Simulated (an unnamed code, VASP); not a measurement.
## Mg5H2O6: VASP beside the unnamed code

INCAR

```
SYSTEM = Mg5H2O6
PREC = Accurate
ENCUT = 750
EDIFF = 1E-8
ISMEAR = -1
SIGMA = 0.02
LREAL = .FALSE.
LASPH = .TRUE.
NELM = 120
ALGO = Normal
ISIF = 2
LWAVE = .FALSE.
LCHARG = .FALSE.
GGA = PS
LEFG = .TRUE.
NBANDS = 56
GGA_COMPAT = .FALSE.
```

File KPOINTS:

```
regular mesh
0
G
  8 8 2
  0 0 0
```

POSCAR

```
Mg5H2O6
1.0
    3.0067254844      0.0000000000      0.0000000000
   -1.5033627422      2.6039006517      0.0000000000
    0.0000000000      0.0000000000     14.5381729901
Mg H O
5 2 6
Direct
    0.6666666667      0.3333333333      0.1669002200
    0.3333333333      0.6666666667      0.8330997800
    0.3333333333      0.6666666667      0.3339015700
    0.6666666667      0.3333333333      0.6660984300
    0.0000000000      0.0000000000      0.5000000000
    0.3333333333      0.6666666667      0.0276981800
    0.6666666667      0.3333333333      0.9723018200
    0.3333333333      0.6666666667      0.5830961400
    0.6666666667      0.3333333333      0.4169038600
    0.0000000000      0.0000000000      0.7494001900
    0.6666666667      0.3333333333      0.9062668200
    0.3333333333      0.6666666667      0.0937331800
    0.0000000000      0.0000000000      0.2505998100
```

Input for the unnamed code:

```yaml
crystal:
  lattice:
    - [3.0067254844, 0.0, 0.0]
    - [-1.5033627422, 2.6039006517, 0.0]
    - [0.0, 0.0, 14.5381729901]
  atoms:
    - { symbol: Mg, position: [0.6666666667, 0.3333333333, 0.16690022] }
    - { symbol: Mg, position: [0.3333333333, 0.6666666667, 0.83309978] }
    - { symbol: Mg, position: [0.3333333333, 0.6666666667, 0.33390157] }
    - { symbol: Mg, position: [0.6666666667, 0.3333333333, 0.66609843] }
    - { symbol: Mg, position: [0.0, 0.0, 0.5] }
    - { symbol: H, position: [0.3333333333, 0.6666666667, 0.02769818] }
    - { symbol: H, position: [0.6666666667, 0.3333333333, 0.97230182] }
    - { symbol: O, position: [0.3333333333, 0.6666666667, 0.58309614] }
    - { symbol: O, position: [0.6666666667, 0.3333333333, 0.41690386] }
    - { symbol: O, position: [0.0, 0.0, 0.74940019] }
    - { symbol: O, position: [0.6666666667, 0.3333333333, 0.90626682] }
    - { symbol: O, position: [0.3333333333, 0.6666666667, 0.09373318] }
    - { symbol: O, position: [0.0, 0.0, 0.25059981] }
kpoints:
  mp_grid: { grid: [8, 8, 2] }
scf:
  occupations: { method: fermi_dirac, width: 0.02 }
hamiltonian:
  xc: pbesol
  pseudopotentials: { kind: paw }
output:
  forces: true
  stress: true
  populations: true
  efg:
    quadrupole_moments_barn: { Mg: 0.1994, H: 0.00285783, O: -0.02558 }
    contact_densities: true
```

Alike in both runs: task electric field gradients; functional PBEsol; k mesh 8 × 8 × 2; occupations fermi-dirac, width 0.02 eV; no spin polarisation.

|  | VASP | unnamed code |
| --- | --- | --- |
| version | VASP 6.6.1 | unnamed code |
| potentials or method | VASP PAW PBE potentials, release 64 (Mg_sv, H, O) | plane-wave PAW, scalar-relativistic |
| plane-wave cutoff (eV) | 750 | 420 |
| valence electrons in the cell | 88 | 88 |

```tsv
	VASP	unnamed code	unnamed code less VASP
gap on the k mesh at the Fermi level (eV)	4.13	4.15	+0.026
pressure (GPa)	1.3	1.6	+0.23
traceless stress, the component that is largest in VASP (GPa)	1.00	0.72	-0.274
rms of the force components (eV/Å)	0.186	0.146	-0.0403
size of Vzz on the site where it differs most (V/Å²)	131.0	133.2	+2.22
```

VASP's potentials were made for PBE, not for PBEsol. Atom by atom the forces differ by 0.041 eV/Å (rms over components).

Time and hardware:

|  | VASP | unnamed code |
| --- | --- | --- |
| wall time | not given | 11 s |
| run on | 1 core | 1 thread |
| processor | Intel Xeon Platinum 8259CL (Skylake/Cascade Lake) | Intel Xeon Platinum 8488C (Sapphire Rapids) |
| launch command | `mpirun -np 1 vasp_std > vasp.out` | `dft run input.yaml --threads 1 --pin off --max-ram 2560MiB --backend cpu --events-out ev --progress --plain --runs-dir out` |

Each time is that of a single run on a host shared with other jobs, which can slow it. A time includes anything else that the run computed. The unnamed code was a development build.
